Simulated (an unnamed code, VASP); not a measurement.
**SiC in VASP and in the unnamed code**

```
Si C
1.0
     3.07560    0.00000    0.00000
    -1.53780    2.66355    0.00000
     0.00000    0.00000    5.04667
Si C
2 2
Direct
  0.33333 0.66667 0.00458
  0.66667 0.33333 0.50458
  0.33333 0.66667 0.38042
  0.66667 0.33333 0.88042
```

Alike in both runs: functional PBEsol; k mesh 9 × 9 × 4; occupations gaussian, width 0.1 eV; no spin polarisation.

The unnamed code relaxed the structure, and its values are those at the end. VASP's run is a single point on that final structure, the one shown.

|  | VASP | unnamed code |
| --- | --- | --- |
| version | VASP 6.6.1 | unnamed code |
| potentials or method | VASP PAW PBE potentials, release 64 (Si, C) | scalar-relativistic, plane waves, PAW |
| plane-wave cutoff (eV) | 600 | 420 |
| valence electrons in the cell | 16 | 16 |

|  | VASP | unnamed code | unnamed code less VASP |
| --- | --- | --- | --- |
| gap on the k mesh at the Fermi level (eV) | 2.11 | 2.13 | +0.010 |
| least direct gap on the mesh (eV) | 3.89 | 3.89 | +0.007 |
| pressure (GPa) | 0.3 | 0.1 | -0.22 |

VASP's potentials were made for PBE, not for PBEsol.

Time and hardware:

- unnamed code: 12 s of wall time on 1 thread of an Arm Neoverse V2, started by `dft run input.yaml --threads 1 --pin off --max-ram 2560MiB --backend cpu --events-out ev --progress --plain --runs-dir out`.

Each time is that of a single run on a host shared with other jobs, which can slow it. The unnamed code's time covers its whole relaxation, of 5 steps. The unnamed code was a development build. These times show the scale of the cost.
